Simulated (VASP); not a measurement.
# ZrS2 (P-3m1) in VASP: a series of runs

ZrS2 is run at these levels: PBE; tasks: single point.

Program: VASP 6.6.1. These are calculated values, not measurements. Logs are shortened: lines on timing, memory, paths and dates and some standing lists are left out, and cuts for length are marked.

## (1) The cell of the first run

It takes space group P-3m1 (No. 164, trigonal). The conventional cell has a = 3.685 Å, b = 3.685 Å, c = 6.758 Å, α = 90.00°, β = 90.00°, γ = 120.00°. Within 3.4 Å of Zr (site symmetry -3m) lie 6 S at 2.57 Å. S (site symmetry 3m) has 3 Zr at 2.57 Å within 3.4 Å.

## (2) Single point, PBE

The input, INCAR:

```
PREC = Accurate
ENCUT = 500
EDIFF = 1E-6
ISMEAR = 0
SIGMA = 0.01
LREAL = F
LASPH = T
NELM = 120
ALGO = Normal
ISIF = 2
LWAVE = F
LCHARG = T
GGA = PE
LELF = T
LVHAR = T
NBANDS = 60
GGA_COMPAT = F
```

The input, KPOINTS:

```
regular mesh
0
Gamma
  2 2 2
```

The input, POSCAR:

```
ZrS2
1.0
    0.0000000000      0.0000000000      6.7579064593
   -3.6852084528     -6.3829682768      0.0000000000
    7.3704169056      0.0000000000      0.0000000000
Zr S
4 8
Direct
    0.0000000000      0.5000000000      0.0000000000
    0.0000000000      0.5000000000      0.5000000000
    0.0000000000      0.0000000000      0.0000000000
    0.0000000000      0.0000000000      0.5000000000
    0.7856835537      0.3333333333      0.1666666667
    0.7856835537      0.3333333333      0.6666666667
    0.7856835537      0.8333333333      0.1666666667
    0.7856835537      0.8333333333      0.6666666667
    0.2143164463      0.1666666667      0.8333333333
    0.2143164463      0.1666666667      0.3333333333
    0.2143164463      0.6666666667      0.8333333333
    0.2143164463      0.6666666667      0.3333333333
```

Potentials or basis: VASP PAW PBE potentials, release 64 (Zr_sv, S).

Run with:

```
$ cat potpaw_PBE.64/Zr_sv/POTCAR potpaw_PBE.64/S/POTCAR > POTCAR
$ mpirun -np 1 vasp_std > vasp.out
```

OUTCAR:

```text
PREC = Accurate
   ENCUT = 500
   EDIFF = 1E-6
   ISMEAR = 0
   LREAL = F
   LASPH = T
   NELM = 120
   ISIF = 2
   GGA = PE

 ion  position               nearest neighbor table
   1  0.000  0.500  0.000-   6 2.57  12 2.57   9 2.57   7 2.57  11 2.57   5 2.57   2 3.69   2 3.69
                             4 3.69   3 3.69   3 3.69   4 3.69
   2  0.000  0.500  0.500-   5 2.57  11 2.57  10 2.57   8 2.57   6 2.57  12 2.57   1 3.69   1 3.69
                             4 3.69   3 3.69   4 3.69   3 3.69
   3  0.000  0.000  0.000-   8 2.57  10 2.57   5 2.57  11 2.57   7 2.57   9 2.57   4 3.69   4 3.69
                             1 3.69   2 3.69   1 3.69   2 3.69
   4  0.000  0.000  0.500-   7 2.57   9 2.57   6 2.57  12 2.57  10 2.57   8 2.57   3 3.69   3 3.69
                             1 3.69   2 3.69   2 3.69   1 3.69
   5  0.786  0.333  0.167-   2 2.57   3 2.57   1 2.57
   6  0.786  0.333  0.667-   1 2.57   4 2.57   2 2.57
   7  0.786  0.833  0.167-   4 2.57   1 2.57   3 2.57
   8  0.786  0.833  0.667-   3 2.57   2 2.57   4 2.57
   9  0.214  0.167  0.833-   4 2.57   1 2.57   3 2.57
  10  0.214  0.167  0.333-   3 2.57   2 2.57   4 2.57
  11  0.214  0.667  0.833-   2 2.57   3 2.57   1 2.57
  12  0.214  0.667  0.333-   1 2.57   4 2.57   2 2.57

  LATTYP: Found a hexagonal cell.
 ALAT       =     7.3704169057
 C/A-ratio  =     0.9168960923

  Lattice vectors:

 A1 = (  -3.6852084528,  -6.3829682768,   0.0000000000)
 A2 = (   7.3704169056,   0.0000000000,   0.0000000000)
 A3 = (   0.0000000000,   0.0000000000,   6.7579064593)

Analysis of symmetry for initial positions (statically):
=====================================================================
 Subroutine PRICEL returns following result:

  LATTYP: Found a hexagonal cell.
 ALAT       =     3.6852084528
 C/A-ratio  =     1.8337921846

  Lattice vectors:

 A1 = (  -1.8426042264,  -3.1914841384,   0.0000000000)
 A2 = (   3.6852084528,   0.0000000000,   0.0000000000)
 A3 = (   0.0000000000,   0.0000000000,   6.7579064593)

   4 primitive cells build up your supercell.

 Routine SETGRP: Setting up the symmetry group for a
 hexagonal supercell.

 Subroutine GETGRP returns: Found 12 space group operations
 (whereof 12 operations were pure point group operations)
 out of a pool of 24 trial point group operations.

The static configuration has the point symmetry D_3d.

Analysis of symmetry for dynamics (positions and initial velocities):
=====================================================================
 Subroutine PRICEL returns following result:

  LATTYP: Found a hexagonal cell.
 ALAT       =     3.6852084528
 C/A-ratio  =     1.8337921846

  Lattice vectors:

 A1 = (  -1.8426042264,  -3.1914841384,   0.0000000000)
 A2 = (   3.6852084528,   0.0000000000,   0.0000000000)
 A3 = (   0.0000000000,   0.0000000000,   6.7579064593)

   4 primitive cells build up your supercell.

 Routine SETGRP: Setting up the symmetry group for a
 hexagonal supercell.

 Subroutine GETGRP returns: Found 12 space group operations
 (whereof 12 operations were pure point group operations)
 out of a pool of 24 trial point group operations.

The dynamic configuration has the point symmetry D_3d.

 Subroutine INISYM returns: Found 12 space group operations
 (whereof 12 operations are pure point group operations),
 and found     4 'primitive' translations

----------------------------------------------------------------------------------------

                                     Primitive cell

  volume of cell :      79.4817

  direct lattice vectors                    reciprocal lattice vectors
    -1.842604226 -3.191484138  0.000000000     0.000000000 -0.313333846  0.000000000
     3.685208453  0.000000000  0.000000000     0.271355071 -0.156666923  0.000000000
     0.000000000  0.000000000  6.757906459     0.000000000  0.000000000  0.147974821

  length of vectors
     3.685208453  3.685208453  6.757906459     0.313333846  0.313333846  0.147974821

  position of ions in fractional coordinates (direct lattice)
     1.000000000  0.000000000  0.000000000
     0.666666667  0.333333333  0.785683554
     0.333333333  0.666666667  0.214316446

  ion indices of the primitive-cell ions
   primitive index   ion index
                 1           1
                 2           5
                 3          11

----------------------------------------------------------------------------------------

 KPOINTS: regular mesh

Automatic generation of k-mesh.
 Grid dimensions read from file:
 generate k-points for:    2    2    2

 Generating k-lattice:

  Cartesian coordinates                     Fractional coordinates (reciprocal lattice)
     0.000000000  0.000000000  0.073987411     0.500000000  0.000000000  0.000000000
     0.000000000 -0.078333462  0.000000000     0.000000000  0.500000000  0.000000000
     0.067838768 -0.039166731  0.000000000     0.000000000 -0.000000000  0.500000000

  Length of vectors
     0.073987411  0.078333462  0.078333462

  Shift w.r.t. Gamma in fractional coordinates (k-lattice)
     0.000000000  0.000000000  0.000000000

 Subroutine IBZKPT returns following result:
 ===========================================

 Found      4 irreducible k-points:

 Following reciprocal coordinates:
            Coordinates               Weight
  0.000000  0.000000  0.000000      1.000000
  0.500000  0.000000  0.000000      1.000000
  0.000000  0.500000  0.000000      3.000000
  0.500000  0.500000  0.000000      3.000000
   k-points           NKPTS =      4   k-points in BZ     NKDIM =      4   number of bands    NBANDS=     60
   number of dos      NEDOS =    301   number of ions     NIONS =     12
   total plane-waves  NPLWV = 145800
   dimension x,y,z NGX =    50 NGY =   54 NGZ =   54
   dimension x,y,z NGXF=   100 NGYF=  108 NGZF=  108
   ions per type =               4   8
   NGX,Y,Z   is equivalent  to a cutoff of  12.30, 12.18, 12.18 a.u.
   NGXF,Y,Z  is equivalent  to a cutoff of  24.60, 24.36, 24.36 a.u.
 SYSTEM =  unknown system
   PREC   = accura    normal or accurate (medium, high low for compatibility)
   ISTART =      0    job   : 0-new  1-cont  2-samecut
   ICHARG =      2    charge: 1-file 2-atom 10-const
   ISPIN  =      1    spin polarized calculation?
   LNONCOLLINEAR =      F non collinear calculations
   LSORBIT =      F    spin-orbit coupling
   LASPH  =      T    aspherical Exc in radial PAW
   ENCUT  =  500.0 eV  36.75 Ry    6.06 a.u.  12.32 13.44 13.44*2*pi/ulx,y,z
   NELM   =    120;   NELMIN=  2; NELMDL= -5     # of ELM steps
   EDIFF  = 0.1E-05   stopping-criterion for ELM
   LREAL  =      F    real-space projection
   EDIFFG = 0.1E-04   stopping-criterion for IOM
   NSW    =      0    number of steps for IOM
   IBRION =     -1    ionic relax: 0-MD 1-quasi-New 2-CG
   NFREE  =      0    steps in history (QN), initial steepest desc. (CG)
   ISIF   =      2    stress and relaxation
   ISYM   =      2    0-nonsym 1-usesym 2-fastsym
   POTIM  = 0.5000    time-step for ionic-motion
   TEBEG  =    0.0;   TEEND  =   0.0 temperature during run
   PSTRESS=    0.0 pullay stress
   NELECT =      96.0000    total number of electrons
   NUPDOWN=      -1.0000    fix difference up-down
   EMIN   =  10.00;   EMAX   =-10.00  energy-range for DOS
   EFERMI =   0.00;   METHOD = LEGACY
   ISMEAR =     0;   SIGMA  =   0.01  broadening in eV -4-tet -1-fermi 0-gaus
   EFERMI_NEDOS =   21; number of points for ismear=-14 and -15
   IALGO  =     38    algorithm
   IMIX   =      4    mixing-type and parameters
     AMIX     =   0.40;   BMIX     =  1.00
     AMIX_MAG =   1.60;   BMIX_MAG =  1.00
  volume/ion in A,a.u.               =      26.49       178.79
  Fermi-wavevector in a.u.,A,eV,Ry     =   1.098305  2.075495 16.412351  1.206274
  Thomas-Fermi vector in A             =   2.234680
   LORBIT       =      0    0 simple, 1 ext, 2 COOP (PROOUT), +10 PAW based schemes
   GGA     = PE    functional components
   LHFCALC =     F    Hartree Fock is set to
   AEXX    =    0.0000 exact exchange contribution
   IVDW    =     0    specifies the selected vdW correction
   LEPSILON=     F    determine dielectric tensor
   LRPA    =     F    only Hartree local field effects (RPA)
 non-spin polarized calculation
 Gauss-broadening in eV      SIGMA  =   0.01
  energy-cutoff  :      500.00
  volume of cell :      317.93
 maximum number of plane-waves:      8136
 NGX is ok and might be reduce to    50
   NGX = 25   NGY = 27   NGZ = 27

 number of electron      95.9999992 magnetization

 Free energy of the ion-electron system (eV)
  ---------------------------------------------------
  ext. energy  EPLUGINS =         0.00000000
  ---------------------------------------------------
  free energy    TOTEN  =       -85.49423638 eV

  energy without entropy =      -85.49423638  energy(sigma->0) =      -85.49423638

 E-fermi :   3.0648     XC(G=0):  -8.6395

 val. band max:        2.9583908867   @ k =   0.0000   0.0000   0.0000
 cond. band min:       4.0577054174   @ k =   0.5000   0.0000   0.0000
 fundamental gap:      1.0993145307
 Fermi energy:         3.0648062524

 k-point     1 :       0.0000    0.0000    0.0000
  band No.  band energies     occupation
      1     -46.0013      2.00000
      2     -45.9837      2.00000
      3     -45.9837      2.00000
      4     -45.9837      2.00000
      5     -24.1459      2.00000
      6     -24.1459      2.00000
[... 52 lines left out ...]
     59       6.5555      0.00000
     60       6.5555      0.00000

 k-point     2 :       0.5000    0.0000    0.0000
  band No.  band energies     occupation
      1     -46.0014      2.00000
      2     -45.9837      2.00000
      3     -45.9837      2.00000
      4     -45.9837      2.00000
      5     -24.1459      2.00000
      6     -24.1459      2.00000
[... 52 lines left out ...]
     59       6.5517      0.00000
     60       6.5517      0.00000

 k-point     3 :       0.0000    0.5000    0.0000
  band No.  band energies     occupation
      1     -45.9925      2.00000
      2     -45.9925      2.00000
      3     -45.9837      2.00000
      4     -45.9837      2.00000
      5     -24.0981      2.00000
      6     -24.0981      2.00000
[... 52 lines left out ...]
     59       6.3731      0.00000
     60       6.3731      0.00000

 k-point     4 :       0.5000    0.5000    0.0000
  band No.  band energies     occupation
      1     -45.9926      2.00000
      2     -45.9926      2.00000
      3     -45.9837      2.00000
      4     -45.9837      2.00000
      5     -24.0981      2.00000
      6     -24.0981      2.00000
[... 52 lines left out ...]
     59       6.3924      0.00000
     60       6.3924      0.00000

------------------------ aborting loop because EDIFF is reached ----------------------------------------

  FORCE on cell =-STRESS in cart. coord.  units (eV):
  Direction    XX          YY          ZZ          XY          YZ          ZX
  --------------------------------------------------------------------------------------
  -------------------------------------------------------------------------------------
  Total        0.9188647      0.9188647     -0.2202486      0.0000000     -0.0000000     -0.0000000
  in kB        4.6305786      4.6305786     -1.1099329      0.0000000     -0.0000000     -0.0000000
  external PRESSURE =       2.7170747 kB  Pullay stress =       0.0000000 kB

 VOLUME and BASIS-vectors are now :
 -----------------------------------------------------------------------------
  energy-cutoff  :      500.00
  volume of cell :      317.93
      direct lattice vectors                 reciprocal lattice vectors
     0.000000000  0.000000000  6.757906459     0.000000000  0.000000000  0.147974821
    -3.685208453 -6.382968277  0.000000000     0.000000000 -0.156666923  0.000000000
     7.370416906  0.000000000  0.000000000     0.135677535 -0.078333462  0.000000000

 POSITION                                       TOTAL-FORCE (eV/Angst)
 -----------------------------------------------------------------------------------
     -1.84260     -3.19148      0.00000        -0.000000      0.000000      0.000000
      1.84260     -3.19148      0.00000        -0.000000      0.000000      0.000000
      0.00000      0.00000      0.00000        -0.000000      0.000000     -0.000000
      3.68521      0.00000      0.00000        -0.000000      0.000000     -0.000000
      0.00000     -2.12766      5.30958         0.000000      0.000000      0.014140
      3.68521     -2.12766      5.30958         0.000000      0.000000      0.014140
     -1.84260     -5.31914      5.30958         0.000000      0.000000      0.014140
      1.84260     -5.31914      5.30958         0.000000     -0.000000      0.014140
      5.52781     -1.06383      1.44833        -0.000000     -0.000000     -0.014140
      1.84260     -1.06383      1.44833        -0.000000      0.000000     -0.014140
      3.68521     -4.25531      1.44833        -0.000000      0.000000     -0.014140
     -0.00000     -4.25531      1.44833        -0.000000     -0.000000     -0.014140
 -----------------------------------------------------------------------------------
    total drift:                                0.000000     -0.000000     -0.000000

  FREE ENERGIE OF THE ION-ELECTRON SYSTEM (eV)
  ---------------------------------------------------
  free  energy   TOTEN  =       -85.4942363771 eV

  energy  without entropy=      -85.4942363771  energy(sigma->0) =      -85.49423638
```

It took 2.3 min on 1 thread of Oxide Virtual Turin-like, shared host; peak memory 0.32 GiB.

What came out:

```yaml
Free_energy: -85.4942 eV
Pressure: 0.3 GPa
Largest_force: 0.014 eV/Å
Band_gap_on_the_k_mesh: 1.10 eV
```

Forces on the atoms (eV/Å):
```
Zr   0.000  0.000  0.000
Zr   0.000  0.000  0.000
Zr   0.000  0.000  0.000
Zr   0.000  0.000  0.000
S    0.000  0.000  0.014
S    0.000  0.000  0.014
S    0.000  0.000  0.014
S    0.000  0.000  0.014
S    0.000  0.000 -0.014
S    0.000  0.000 -0.014
S    0.000  0.000 -0.014
S    0.000  0.000 -0.014
```

Levels at points of the mesh, in eV from the valence-band top:
```tsv
k point	band 46	band 47	band 48	band 49	band 50	band 51
(0.00, 0.00, 0.00)	-0.40	0.00	0.00	1.21	1.21	1.21
(0.50, 0.00, 0.00)	-0.91	-0.02	-0.02	1.10	1.10	1.10
(0.00, 0.50, 0.00)	-0.85	-0.33	-0.33	1.53	1.53	2.22
(0.50, 0.50, 0.00)	-0.85	-0.53	-0.53	1.48	1.48	2.24
```

Caveat: the k points lie up to 0.49 Å⁻¹ apart; this functional lacks dispersion, which binds layers or chains, so the pressure and a relaxed spacing across them are unreliable.

(Continued in part 2 of 2.)
